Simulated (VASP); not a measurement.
A run of VASP 6.6.1:

Contents of INCAR:

```
SYSTEM = Al
ALGO = Normal
EDIFF = 1E-6
ENCUT = 520
GGA = PE
ISIF = 2
ISMEAR = -1
LASPH = .True.
LCHARG = .False.
LREAL = .False.
LWAVE = .False.
NBANDS = 10
NELM = 60
PREC = Accurate
SIGMA = 0.08
```

File KPOINTS:

```
k-points
0
Gamma
  9 9 9
  0 0 0
```

POSCAR

```
Al
1.0
    0.0000000000      3.0631333879      3.0631333879
    3.0631333879      0.0000000000      3.0631333879
    3.0631333879      3.0631333879      0.0000000000
Al
2
Direct
    0.0000000000      0.0000000000      0.0000000000
    0.2500000000      0.2500000000      0.2500000000
```

Potentials or basis: VASP PAW PBE potentials, release 64 (Al).

Command:

```sh
$ cat potpaw_PBE.64/Al/POTCAR > POTCAR
$ mpirun -np 1 vasp_std > vasp.out
```

Hardware: 1 thread of AMD EPYC 7R13, with other jobs on the host.

**Question.** How long does it take, and how much memory?

**Answer.** Wall time 23 s on 1 thread of AMD EPYC 7R13, on a shared host, peak memory 0.14 GiB. Counts: scf iterations 10, k points 35.
